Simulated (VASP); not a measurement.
# BaZrO3 (Pm-3m) in VASP: single point with PBEsol

Aim: the single point of BaZrO3 with PBEsol.

All numbers are computed with VASP 6.6.1; they aren't measurements. Logs are shortened: lines on timing, memory, paths and dates and some standing lists are left out, and cuts for length are marked.

## 1. The cell of the first run

The structure is cubic, space group Pm-3m (No. 221). Conventional cell: a = 4.181 Å, b = 4.181 Å, c = 4.181 Å, α = 90.00°, β = 90.00°, γ = 90.00°. Within 3.9 Å of Ba (site symmetry m-3m) lie 12 O at 2.96 Å and 8 Zr at 3.62 Å. Within 2.8 Å of Zr (site symmetry m-3m) lie 6 O at 2.09 Å. Within 2.8 Å of O (site symmetry 4/mmm) lie 2 Zr at 2.09 Å.

## 2. Single point, PBEsol

The input, INCAR:

```
SYSTEM = BaZrO3
PREC = Accurate ; ENCUT = 1340
EDIFF = 1E-6 ; ISMEAR = 0
SIGMA = 0.02 ; LREAL = .False.
LASPH = .True. ; NELM = 120
ALGO = Normal ; ISIF = 2
LWAVE = .False. ; LCHARG = .False.
GGA = PS ; NBANDS = 28
GGA_COMPAT = .False.
```

The input, KPOINTS:

```
regular mesh
0
Gamma
  6 6 6
  0 0 0
```

The input, POSCAR:

```
BaZrO3
1.0
    4.1807189598      0.0000000000      0.0000000000
    0.0000000000      4.1807189598      0.0000000000
    0.0000000000      0.0000000000      4.1807189598
Ba Zr O
1 1 3
Direct
    0.0000000000      0.0000000000      0.0000000000
    0.5000000000      0.5000000000      0.5000000000
    0.5000000000      0.5000000000      0.0000000000
    0.0000000000      0.5000000000      0.5000000000
    0.5000000000      0.0000000000      0.5000000000
```

Potentials or basis: VASP PAW PBE potentials, release 64 (Ba_sv, Zr_sv, O_h).

Started as:

```sh
cat potpaw_PBE.64/Ba_sv/POTCAR potpaw_PBE.64/Zr_sv/POTCAR potpaw_PBE.64/O_h/POTCAR > POTCAR
mpirun -np 1 vasp_std > vasp.out
```

OUTCAR:

```text
SYSTEM = BaZrO3
   PREC = Accurate
   ENCUT = 1340
   EDIFF = 1E-6
   ISMEAR = 0
   LREAL = .False.
   LASPH = .True.
   NELM = 120
   ISIF = 2
   GGA = PS

 ion  position               nearest neighbor table
   1  0.000  0.000  0.000-   3 2.96   4 2.96   5 2.96   4 2.96   5 2.96   3 2.96   4 2.96   4 2.96
                             3 2.96   5 2.96   5 2.96   3 2.96   2 3.62   2 3.62   2 3.62   2 3.62
   2  0.500  0.500  0.500-   3 2.09   4 2.09   5 2.09   3 2.09   5 2.09   4 2.09   1 3.62   1 3.62
                             1 3.62   1 3.62   1 3.62   1 3.62   1 3.62   1 3.62
   3  0.500  0.500  0.000-   2 2.09   2 2.09   1 2.96   1 2.96   1 2.96   1 2.96
   4  0.000  0.500  0.500-   2 2.09   2 2.09   1 2.96   1 2.96   1 2.96   1 2.96
   5  0.500  0.000  0.500-   2 2.09   2 2.09   1 2.96   1 2.96   1 2.96   1 2.96

  LATTYP: Found a simple cubic cell.
 ALAT       =     4.1807189598

  Lattice vectors:

 A1 = (   4.1807189598,   0.0000000000,   0.0000000000)
 A2 = (   0.0000000000,   4.1807189598,   0.0000000000)
 A3 = (   0.0000000000,   0.0000000000,   4.1807189598)

Analysis of symmetry for initial positions (statically):
=====================================================================
 Subroutine PRICEL returns:
 Original cell was already a primitive cell.

 Routine SETGRP: Setting up the symmetry group for a
 simple cubic supercell.

 Subroutine GETGRP returns: Found 48 space group operations
 (whereof 48 operations were pure point group operations)
 out of a pool of 48 trial point group operations.

The static configuration has the point symmetry O_h .

Analysis of symmetry for dynamics (positions and initial velocities):
=====================================================================
 Subroutine PRICEL returns:
 Original cell was already a primitive cell.

 Routine SETGRP: Setting up the symmetry group for a
 simple cubic supercell.

 Subroutine GETGRP returns: Found 48 space group operations
 (whereof 48 operations were pure point group operations)
 out of a pool of 48 trial point group operations.

The dynamic configuration has the point symmetry O_h .

 Subroutine INISYM returns: Found 48 space group operations
 (whereof 48 operations are pure point group operations),
 and found     1 'primitive' translations

----------------------------------------------------------------------------------------

                                     Primitive cell

  volume of cell :      73.0723

  direct lattice vectors                    reciprocal lattice vectors
     4.180718960  0.000000000  0.000000000     0.239193309  0.000000000  0.000000000
     0.000000000  4.180718960  0.000000000     0.000000000  0.239193309  0.000000000
     0.000000000  0.000000000  4.180718960     0.000000000  0.000000000  0.239193309

  length of vectors
     4.180718960  4.180718960  4.180718960     0.239193309  0.239193309  0.239193309

  position of ions in fractional coordinates (direct lattice)
     0.000000000  0.000000000  0.000000000
     0.500000000  0.500000000  0.500000000
     0.500000000  0.500000000  0.000000000
     0.000000000  0.500000000  0.500000000
     0.500000000  0.000000000  0.500000000

  ion indices of the primitive-cell ions
   primitive index   ion index
                 1           1
                 2           2
                 3           3
                 4           4
                 5           5

----------------------------------------------------------------------------------------

 KPOINTS: regular mesh

Automatic generation of k-mesh.
 Grid dimensions read from file:
 generate k-points for:    6    6    6

 Generating k-lattice:

  Cartesian coordinates                     Fractional coordinates (reciprocal lattice)
     0.039865551  0.000000000  0.000000000     0.166666667  0.000000000  0.000000000
     0.000000000  0.039865551  0.000000000     0.000000000  0.166666667  0.000000000
     0.000000000  0.000000000  0.039865551     0.000000000  0.000000000  0.166666667

  Length of vectors
     0.039865551  0.039865551  0.039865551

  Shift w.r.t. Gamma in fractional coordinates (k-lattice)
     0.000000000  0.000000000  0.000000000

 Subroutine IBZKPT returns following result:
 ===========================================

 Found     20 irreducible k-points:

 Following reciprocal coordinates:
            Coordinates               Weight
  0.000000  0.000000  0.000000      1.000000
  0.166667  0.000000  0.000000      6.000000
  0.333333  0.000000  0.000000      6.000000
  0.500000  0.000000  0.000000      3.000000
  0.166667  0.166667  0.000000     12.000000
  0.333333  0.166667  0.000000     24.000000
[... 12 lines left out ...]
  0.500000  0.500000  0.333333      6.000000
  0.500000  0.500000  0.500000      1.000000
   k-points           NKPTS =     20   k-points in BZ     NKDIM =     20   number of bands    NBANDS=     28
   number of dos      NEDOS =    301   number of ions     NIONS =      5
   total plane-waves  NPLWV = 125000
   dimension x,y,z NGX =    50 NGY =   50 NGZ =   50
   dimension x,y,z NGXF=   100 NGYF=  100 NGZF=  100
   ions per type =               1   1   3
   NGX,Y,Z   is equivalent  to a cutoff of  19.88, 19.88, 19.88 a.u.
   NGXF,Y,Z  is equivalent  to a cutoff of  39.76, 39.76, 39.76 a.u.
 SYSTEM =  BaZrO3
   PREC   = accura    normal or accurate (medium, high low for compatibility)
   ISTART =      0    job   : 0-new  1-cont  2-samecut
   ICHARG =      2    charge: 1-file 2-atom 10-const
   ISPIN  =      1    spin polarized calculation?
   LNONCOLLINEAR =      F non collinear calculations
   LSORBIT =      F    spin-orbit coupling
   LASPH  =      T    aspherical Exc in radial PAW
   ENCUT  = 1340.0 eV  98.49 Ry    9.92 a.u.  12.48 12.48 12.48*2*pi/ulx,y,z
   NELM   =    120;   NELMIN=  2; NELMDL= -5     # of ELM steps
   EDIFF  = 0.1E-05   stopping-criterion for ELM
   LREAL  =      F    real-space projection
   EDIFFG = 0.1E-04   stopping-criterion for IOM
   NSW    =      0    number of steps for IOM
   IBRION =     -1    ionic relax: 0-MD 1-quasi-New 2-CG
   NFREE  =      0    steps in history (QN), initial steepest desc. (CG)
   ISIF   =      2    stress and relaxation
   ISYM   =      2    0-nonsym 1-usesym 2-fastsym
   POTIM  = 0.5000    time-step for ionic-motion
   TEBEG  =    0.0;   TEEND  =   0.0 temperature during run
   PSTRESS=    0.0 pullay stress
   NELECT =      40.0000    total number of electrons
   NUPDOWN=      -1.0000    fix difference up-down
   EMIN   =  10.00;   EMAX   =-10.00  energy-range for DOS
   EFERMI =   0.00;   METHOD = LEGACY
   ISMEAR =     0;   SIGMA  =   0.02  broadening in eV -4-tet -1-fermi 0-gaus
   EFERMI_NEDOS =   21; number of points for ismear=-14 and -15
   IALGO  =     38    algorithm
   IMIX   =      4    mixing-type and parameters
     AMIX     =   0.40;   BMIX     =  1.00
     AMIX_MAG =   1.60;   BMIX_MAG =  1.00
  volume/ion in A,a.u.               =      14.61        98.62
  Fermi-wavevector in a.u.,A,eV,Ry     =   1.339195  2.530712 24.401281  1.793444
  Thomas-Fermi vector in A             =   2.467606
   LORBIT       =      0    0 simple, 1 ext, 2 COOP (PROOUT), +10 PAW based schemes
   GGA     = PS    functional components
   LHFCALC =     F    Hartree Fock is set to
   AEXX    =    0.0000 exact exchange contribution
   IVDW    =     0    specifies the selected vdW correction
   LEPSILON=     F    determine dielectric tensor
   LRPA    =     F    only Hartree local field effects (RPA)
 non-spin polarized calculation
 Gauss-broadening in eV      SIGMA  =   0.02
  energy-cutoff  :     1340.00
  volume of cell :       73.07
 maximum number of plane-waves:      8217
 NGX is ok and might be reduce to    50
   NGX = 25   NGY = 25   NGZ = 25

 number of electron      40.0000000 magnetization

 Free energy of the ion-electron system (eV)
  ---------------------------------------------------
  ext. energy  EPLUGINS =         0.00000000
  ---------------------------------------------------
  free energy    TOTEN  =       -43.64173477 eV

  energy without entropy =      -43.64173477  energy(sigma->0) =      -43.64173477

 E-fermi :   4.2517     XC(G=0): -11.0641

 val. band max:        4.0008009766   @ k =   0.5000   0.5000   0.5000
 cond. band min:       7.1280463453   @ k =   0.0000   0.0000   0.0000
 fundamental gap:      3.1272453687
 Fermi energy:         4.2516630149

 k-point     1 :       0.0000    0.0000    0.0000
  band No.  band energies     occupation
      1     -42.8234      2.00000
      2     -21.2140      2.00000
      3     -21.0446      2.00000
      4     -21.0446      2.00000
      5     -21.0446      2.00000
      6     -12.2970      2.00000
[... 20 lines left out ...]
     27      11.5526      0.00000
     28      11.5526      0.00000

 k-point     2 :       0.1667    0.0000    0.0000
  band No.  band energies     occupation
      1     -42.8226      2.00000
      2     -21.2871      2.00000
      3     -21.0427      2.00000
      4     -21.0427      2.00000
      5     -21.0224      2.00000
      6     -12.3068      2.00000
[... 20 lines left out ...]
     27      11.5539      0.00000
     28      12.2245      0.00000

 k-point     3 :       0.3333    0.0000    0.0000
  band No.  band energies     occupation
      1     -42.8208      2.00000
      2     -21.4181      2.00000
      3     -21.0390      2.00000
      4     -21.0390      2.00000
      5     -20.9873      2.00000
      6     -12.4206      2.00000
[... 20 lines left out ...]
     27      11.6016      0.00000
     28      11.7983      0.00000

 k-point     4 :       0.5000    0.0000    0.0000
  band No.  band energies     occupation
      1     -42.8199      2.00000
      2     -21.4795      2.00000
      3     -21.0371      2.00000
      4     -21.0371      2.00000
      5     -20.9712      2.00000
      6     -12.4843      2.00000
[... 454 lines left out ...]
     27      12.2810      0.00000
     28      12.9933      0.00000

 k-point    19 :       0.5000    0.5000    0.3333
  band No.  band energies     occupation
      1     -42.8138      2.00000
      2     -21.2925      2.00000
      3     -21.2925      2.00000
      4     -21.2278      2.00000
      5     -21.0851      2.00000
      6     -11.3283      2.00000
[... 20 lines left out ...]
     27      12.5521      0.00000
     28      13.3456      0.00000

 k-point    20 :       0.5000    0.5000    0.5000
  band No.  band energies     occupation
      1     -42.8129      2.00000
      2     -21.2899      2.00000
      3     -21.2899      2.00000
      4     -21.2899      2.00000
      5     -21.0754      2.00000
      6     -11.0307      2.00000
[... 20 lines left out ...]
     27      13.2194      0.00000
     28      13.2194      0.00000

------------------------ aborting loop because EDIFF is reached ----------------------------------------

  FORCE on cell =-STRESS in cart. coord.  units (eV):
  Direction    XX          YY          ZZ          XY          YZ          ZX
  --------------------------------------------------------------------------------------
  -------------------------------------------------------------------------------------
  Total        0.4742419      0.4742419      0.4742419      0.0000000     -0.0000000     -0.0000000
  in kB       10.3981859     10.3981859     10.3981859      0.0000000     -0.0000000     -0.0000000
  external PRESSURE =      10.3981859 kB  Pullay stress =       0.0000000 kB

 VOLUME and BASIS-vectors are now :
 -----------------------------------------------------------------------------
  energy-cutoff  :     1340.00
  volume of cell :       73.07
      direct lattice vectors                 reciprocal lattice vectors
     4.180718960  0.000000000  0.000000000     0.239193309  0.000000000  0.000000000
     0.000000000  4.180718960  0.000000000     0.000000000  0.239193309  0.000000000
     0.000000000  0.000000000  4.180718960     0.000000000  0.000000000  0.239193309

 POSITION                                       TOTAL-FORCE (eV/Angst)
 -----------------------------------------------------------------------------------
      0.00000      0.00000      0.00000         0.000000      0.000000      0.000000
      2.09036      2.09036      2.09036         0.000000      0.000000      0.000000
      2.09036      2.09036      0.00000         0.000000      0.000000      0.000000
      0.00000      2.09036      2.09036         0.000000      0.000000      0.000000
      2.09036      0.00000      2.09036         0.000000      0.000000      0.000000
 -----------------------------------------------------------------------------------
    total drift:                                0.000000     -0.000000      0.000000

  FREE ENERGIE OF THE ION-ELECTRON SYSTEM (eV)
  ---------------------------------------------------
  free  energy   TOTEN  =       -43.6417347651 eV

  energy  without entropy=      -43.6417347651  energy(sigma->0) =      -43.64173477
```

It took 2.7 min on 1 thread of AMD EPYC 7R43 (Zen 3), shared host; peak memory 0.42 GiB.

What came out:

* Free energy: -43.6417 eV
* Pressure: 1.0 GPa
* Band gap on the k mesh: 3.13 eV (least direct gap 3.34 eV)

Levels at points of the mesh, in eV from the valence-band top:
| k point | band 17 | band 18 | band 19 | band 20 | band 21 | band 22 | band 23 | band 24 |
| --- | --- | --- | --- | --- | --- | --- | --- | --- |
| (0.00, 0.00, 0.00) | -1.01 | -0.21 | -0.21 | -0.21 | 3.13 | 3.13 | 3.13 | 4.56 |
| (0.50, 0.00, 0.00) | -1.77 | -1.74 | -0.44 | -0.44 | 3.59 | 5.74 | 5.74 | 6.39 |
| (0.50, 0.50, 0.00) | -0.94 | -0.94 | -0.77 | -0.08 | 5.70 | 5.70 | 6.47 | 6.50 |
| (0.50, 0.50, 0.50) | -2.56 | 0.00 | 0.00 | 0.00 | 5.94 | 5.94 | 5.94 | 7.07 |

Caveat: the PAW data sets were made with another functional, which shifts forces and pressure a little; spin-orbit coupling is left out, which moves the levels of the heavy elements. A k mesh can miss the band edges.
